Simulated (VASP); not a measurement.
# TaN (P-62m) in VASP: notebook

TaN is run at these levels: PBEsol; tasks: single point.

All numbers are computed with VASP 6.6.1; they aren't measurements. Logs are shortened: lines on timing, memory, paths and dates and some standing lists are left out, and cuts for length are marked.

### Step 1. The cell of the first run

It takes space group P-62m (No. 189, hexagonal). Conventional cell: a = 5.231 Å, b = 5.231 Å, c = 2.879 Å, α = 90.00°, β = 90.00°, γ = 120.00°. Within 2.9 Å of Ta (site symmetry -6) lie 6 N at 2.16 Å and 2 Ta at 2.88 Å. Within 2.7 Å of Ta (site symmetry -62m) lie 3 N at 2.06 Å. Within 2.9 Å of N (site symmetry m2m) lie 5 Ta at 2.06 to 2.16 Å and 6 N at 2.79 to 2.88 Å.

### Step 2. Single point, PBEsol (biaxial strain in the a-b plane: +1.0 %)

INCAR

```
PREC = Accurate
ENCUT = 520
EDIFF = 1E-6
ISMEAR = 0
SIGMA = 0.1
LREAL = False
LASPH = True
NELM = 60
ALGO = Normal
ISIF = 2
LWAVE = False
LCHARG = False
GGA = PS
NBANDS = 33
```

KPOINTS

```
regular mesh
0
Gamma
  12 12 12
```

POSCAR

```
TaN
1.0
    5.2307100775      0.0000000000      0.0000000000
   -2.6153550387      4.5299278069      0.0000000000
    0.0000000000      0.0000000000      2.8786212954
Ta N
3 3
Direct
    0.3333333333      0.6666666667      0.5000000000
    0.6666666667      0.3333333333      0.5000000000
    0.0000000000      0.0000000000      0.0000000000
    0.3933709397      0.0000000000      0.0000000000
    0.6066290603      0.6066290603      0.0000000000
    0.0000000000      0.3933709397      0.0000000000
```

Potentials or basis: VASP PAW PBE potentials, release 64 (Ta_pv, N).

The run is started by

```bash
$ cat potpaw_PBE.64/Ta_pv/POTCAR potpaw_PBE.64/N/POTCAR > POTCAR
$ mpirun -np 1 vasp_std > vasp.out
```

OUTCAR:

```text
PREC = Accurate
   ENCUT = 520
   EDIFF = 1E-6
   ISMEAR = 0
   LREAL = False
   LASPH = True
   NELM = 60
   ISIF = 2
   GGA = PS

 ion  position               nearest neighbor table
   1  0.333  0.667  0.500-   4 2.16   4 2.16   6 2.16   6 2.16   5 2.16   5 2.16   2 3.02   2 3.02
                             2 3.02   3 3.35   3 3.35   3 3.35   3 3.35   3 3.35   3 3.35
   2  0.667  0.333  0.500-   6 2.16   6 2.16   4 2.16   4 2.16   5 2.16   5 2.16   1 3.02   1 3.02
                             1 3.02   3 3.35   3 3.35   3 3.35   3 3.35   3 3.35   3 3.35
   3  0.000  0.000  0.000-   6 2.06   5 2.06   4 2.06   2 3.35   1 3.35   1 3.35   2 3.35   1 3.35
                             1 3.35   2 3.35   2 3.35   2 3.35   2 3.35   1 3.35   1 3.35
   4  0.393  0.000  0.000-   3 2.06   1 2.16   1 2.16   2 2.16   2 2.16
   5  0.607  0.607  0.000-   3 2.06   2 2.16   2 2.16   1 2.16   1 2.16
   6  0.000  0.393  0.000-   3 2.06   2 2.16   2 2.16   1 2.16   1 2.16

  LATTYP: Found a hexagonal cell.
 ALAT       =     5.2307100775
 C/A-ratio  =     0.5503308829

  Lattice vectors:

 A1 = (   5.2307100775,   0.0000000000,   0.0000000000)
 A2 = (  -2.6153550387,   4.5299278069,   0.0000000000)
 A3 = (   0.0000000000,   0.0000000000,   2.8786212954)

Analysis of symmetry for initial positions (statically):
=====================================================================
 Subroutine PRICEL returns:
 Original cell was already a primitive cell.

 Routine SETGRP: Setting up the symmetry group for a
 hexagonal supercell.

 Subroutine GETGRP returns: Found 12 space group operations
 (whereof 12 operations were pure point group operations)
 out of a pool of 24 trial point group operations.

The static configuration has the point symmetry D_3h.

Analysis of symmetry for dynamics (positions and initial velocities):
=====================================================================
 Subroutine PRICEL returns:
 Original cell was already a primitive cell.

 Routine SETGRP: Setting up the symmetry group for a
 hexagonal supercell.

 Subroutine GETGRP returns: Found 12 space group operations
 (whereof 12 operations were pure point group operations)
 out of a pool of 24 trial point group operations.

The dynamic configuration has the point symmetry D_3h.

 Subroutine INISYM returns: Found 12 space group operations
 (whereof 12 operations are pure point group operations),
 and found     1 'primitive' translations

----------------------------------------------------------------------------------------

                                     Primitive cell

  volume of cell :      68.2082

  direct lattice vectors                    reciprocal lattice vectors
     5.230710078  0.000000000  0.000000000     0.191178633  0.110377035  0.000000000
    -2.615355039  4.529927807  0.000000000     0.000000000  0.220754070  0.000000000
     0.000000000  0.000000000  2.878621295     0.000000000  0.000000000  0.347388523

  length of vectors
     5.230710078  5.230710077  2.878621295     0.220754070  0.220754070  0.347388523

  position of ions in fractional coordinates (direct lattice)
     0.333333333  0.666666667  0.500000000
     0.666666667  0.333333333  0.500000000
     0.000000000  0.000000000  0.000000000
     0.393370940  0.000000000  0.000000000
     0.606629060  0.606629060  0.000000000
     1.000000000  0.393370940  0.000000000

  ion indices of the primitive-cell ions
   primitive index   ion index
                 1           1
                 2           2
                 3           3
                 4           4
                 5           5
                 6           6

----------------------------------------------------------------------------------------

 KPOINTS: regular mesh

Automatic generation of k-mesh.
 Grid dimensions read from file:
 generate k-points for:   12   12   12

 Generating k-lattice:

  Cartesian coordinates                     Fractional coordinates (reciprocal lattice)
     0.015931553  0.009198086  0.000000000     0.083333333 -0.000000000  0.000000000
     0.000000000  0.018396172  0.000000000     0.000000000  0.083333333  0.000000000
     0.000000000  0.000000000  0.028949044     0.000000000  0.000000000  0.083333333

  Length of vectors
     0.018396172  0.018396172  0.028949044

  Shift w.r.t. Gamma in fractional coordinates (k-lattice)
     0.000000000  0.000000000  0.000000000

 Subroutine IBZKPT returns following result:
 ===========================================

 Found    133 irreducible k-points:

 Following reciprocal coordinates:
            Coordinates               Weight
  0.000000  0.000000  0.000000      1.000000
  0.083333  0.000000  0.000000      6.000000
  0.166667 -0.000000  0.000000      6.000000
  0.250000  0.000000  0.000000      6.000000
  0.333333 -0.000000  0.000000      6.000000
  0.416667  0.000000  0.000000      6.000000
[... 16 lines left out ...]
  0.250000  0.000000  0.083333     12.000000
  0.333333 -0.000000  0.083333     12.000000
 [... further k-points ...]
   k-points           NKPTS =    133   k-points in BZ     NKDIM =    133   number of bands    NBANDS=     33
   number of dos      NEDOS =    301   number of ions     NIONS =      6
   total plane-waves  NPLWV =  38400
   dimension x,y,z NGX =    40 NGY =   40 NGZ =   24
   dimension x,y,z NGXF=    80 NGYF=   80 NGZF=   48
   ions per type =               3   3
   NGX,Y,Z   is equivalent  to a cutoff of  12.71, 12.71, 13.86 a.u.
   NGXF,Y,Z  is equivalent  to a cutoff of  25.43, 25.43, 27.72 a.u.
 SYSTEM =  unknown system
   PREC   = accura    normal or accurate (medium, high low for compatibility)
   ISTART =      0    job   : 0-new  1-cont  2-samecut
   ICHARG =      2    charge: 1-file 2-atom 10-const
   ISPIN  =      1    spin polarized calculation?
   LNONCOLLINEAR =      F non collinear calculations
   LSORBIT =      F    spin-orbit coupling
   LASPH  =      T    aspherical Exc in radial PAW
   ENCUT  =  520.0 eV  38.22 Ry    6.18 a.u.   9.73  9.73  5.35*2*pi/ulx,y,z
   NELM   =     60;   NELMIN=  2; NELMDL= -5     # of ELM steps
   EDIFF  = 0.1E-05   stopping-criterion for ELM
   LREAL  =      F    real-space projection
   EDIFFG = 0.1E-04   stopping-criterion for IOM
   NSW    =      0    number of steps for IOM
   IBRION =     -1    ionic relax: 0-MD 1-quasi-New 2-CG
   NFREE  =      0    steps in history (QN), initial steepest desc. (CG)
   ISIF   =      2    stress and relaxation
   ISYM   =      2    0-nonsym 1-usesym 2-fastsym
   POTIM  = 0.5000    time-step for ionic-motion
   TEBEG  =    0.0;   TEEND  =   0.0 temperature during run
   PSTRESS=    0.0 pullay stress
   NELECT =      48.0000    total number of electrons
   NUPDOWN=      -1.0000    fix difference up-down
   EMIN   =  10.00;   EMAX   =-10.00  energy-range for DOS
   EFERMI =   0.00;   METHOD = LEGACY
   ISMEAR =     0;   SIGMA  =   0.10  broadening in eV -4-tet -1-fermi 0-gaus
   EFERMI_NEDOS =   21; number of points for ismear=-14 and -15
   IALGO  =     38    algorithm
   IMIX   =      4    mixing-type and parameters
     AMIX     =   0.40;   BMIX     =  1.00
     AMIX_MAG =   1.60;   BMIX_MAG =  1.00
  volume/ion in A,a.u.               =      11.37        76.72
  Fermi-wavevector in a.u.,A,eV,Ry     =   1.456162  2.751748 28.849907  2.120408
  Thomas-Fermi vector in A             =   2.573112
   LORBIT       =      0    0 simple, 1 ext, 2 COOP (PROOUT), +10 PAW based schemes
   GGA     = PS    functional components
   LHFCALC =     F    Hartree Fock is set to
   AEXX    =    0.0000 exact exchange contribution
   IVDW    =     0    specifies the selected vdW correction
   LEPSILON=     F    determine dielectric tensor
   LRPA    =     F    only Hartree local field effects (RPA)
 non-spin polarized calculation
 Gauss-broadening in eV      SIGMA  =   0.10
  energy-cutoff  :      520.00
  volume of cell :       68.21
 maximum number of plane-waves:      1859
 NGX is ok and might be reduce to    40

 number of electron      47.9999996 magnetization

 Free energy of the ion-electron system (eV)
  ---------------------------------------------------
  ext. energy  EPLUGINS =         0.00000000
  ---------------------------------------------------
  free energy    TOTEN  =       -71.42668434 eV

  energy without entropy =      -71.42409282  energy(sigma->0) =      -71.42538858

 E-fermi :   8.2507     XC(G=0): -13.1472

 val. band max:        8.2351310489   @ k =   0.1667  -0.0000   0.3333
 cond. band min:       8.2663619152   @ k =   0.2500   0.0000   0.4167
 fundamental gap:      0.0312308663
 Fermi energy:         8.2506598395

 k-point     1 :       0.0000    0.0000    0.0000
  band No.  band energies     occupation
      1     -28.0237      2.00000
      2     -28.0237      2.00000
      3     -27.6808      2.00000
      4     -27.6808      2.00000
      5     -27.4617      2.00000
      6     -27.3611      2.00000
[... 25 lines left out ...]
     32      11.3740      0.00000
     33      11.3740      0.00000

 k-point     2 :       0.0833    0.0000    0.0000
  band No.  band energies     occupation
      1     -28.0297      2.00000
      2     -28.0225      2.00000
      3     -27.6752      2.00000
      4     -27.6731      2.00000
      5     -27.4601      2.00000
      6     -27.3626      2.00000
[... 25 lines left out ...]
     32      11.3510      0.00000
     33      11.4269      0.00000
[... 754 lines left out ...]
     32      11.6106      0.00000
     33      11.9121      0.00000

 k-point    24 :       0.3333   -0.0000    0.0833
  band No.  band energies     occupation
      1     -28.0687      2.00000
      2     -27.9616      2.00000
      3     -27.6794      2.00000
      4     -27.5962      2.00000
      5     -27.5106      2.00000
      6     -27.4440      2.00000
[... 25 lines left out ...]
     32      11.8109      0.00000
     33      12.0339      0.00000

 [... further k-points ...]

------------------------ aborting loop because EDIFF is reached ----------------------------------------

  FORCE on cell =-STRESS in cart. coord.  units (eV):
  Direction    XX          YY          ZZ          XY          YZ          ZX
  --------------------------------------------------------------------------------------
  -------------------------------------------------------------------------------------
  Total       -2.5321461     -2.5321461      0.6581683     -0.0000000     -0.0000000      0.0000000
  in kB      -59.4788936    -59.4788936     15.4600557     -0.0000000     -0.0000000      0.0000000
  external PRESSURE =     -34.4992439 kB  Pullay stress =       0.0000000 kB

 VOLUME and BASIS-vectors are now :
 -----------------------------------------------------------------------------
  energy-cutoff  :      520.00
  volume of cell :       68.21
      direct lattice vectors                 reciprocal lattice vectors
     5.230710078  0.000000000  0.000000000     0.191178633  0.110377035  0.000000000
    -2.615355039  4.529927807  0.000000000     0.000000000  0.220754070  0.000000000
     0.000000000  0.000000000  2.878621295     0.000000000  0.000000000  0.347388523

 POSITION                                       TOTAL-FORCE (eV/Angst)
 -----------------------------------------------------------------------------------
     -0.00000      3.01995      1.43931        -0.000000      0.000000      0.000000
      2.61536      1.50998      1.43931         0.000000      0.000000      0.000000
      0.00000      0.00000      0.00000        -0.000000      0.000000      0.000000
      2.05761      0.00000      0.00000        -0.126947      0.000000     -0.000000
      1.58655      2.74799      0.00000         0.063474      0.109939      0.000000
     -1.02880      1.78194      0.00000         0.063474     -0.109939      0.000000
 -----------------------------------------------------------------------------------
    total drift:                               -0.000001     -0.000002      0.000000

  FREE ENERGIE OF THE ION-ELECTRON SYSTEM (eV)
  ---------------------------------------------------
  free  energy   TOTEN  =       -71.4266843357 eV

  energy  without entropy=      -71.4240928247  energy(sigma->0) =      -71.42538858
```

Wall time 2.4 min (1 thread of Intel Xeon 6975P-C (Granite Rapids), shared host); peak memory 0.35 GiB.

What came out:

```yaml
Free_energy: -71.4267 eV
Pressure: -3.4 GPa
Largest_force: 0.127 eV/Å
Band_gap_on_the_k_mesh: zero (bands 24 and 25 overlap by 3.08 eV)
```

Forces on the atoms (eV/Å):
```
Ta   0.000  0.000  0.000
Ta   0.000  0.000  0.000
Ta   0.000  0.000  0.000
N   -0.127  0.000  0.000
N    0.063  0.110  0.000
N    0.063 -0.110  0.000
```

Caveat: the cell differs from its parent crystal (biaxial strain in the a-b plane: +1.0 %); the stress differs along the axes, from -6 to 2 GPa; the PAW data sets were made with another functional, which shifts forces and pressure a little; spin-orbit coupling is left out, which moves the levels of the heavy elements.

(Part 1 of 2 ends here.)

The gap in the log of VASP goes by the Fermi energy; the results here count the filled bands.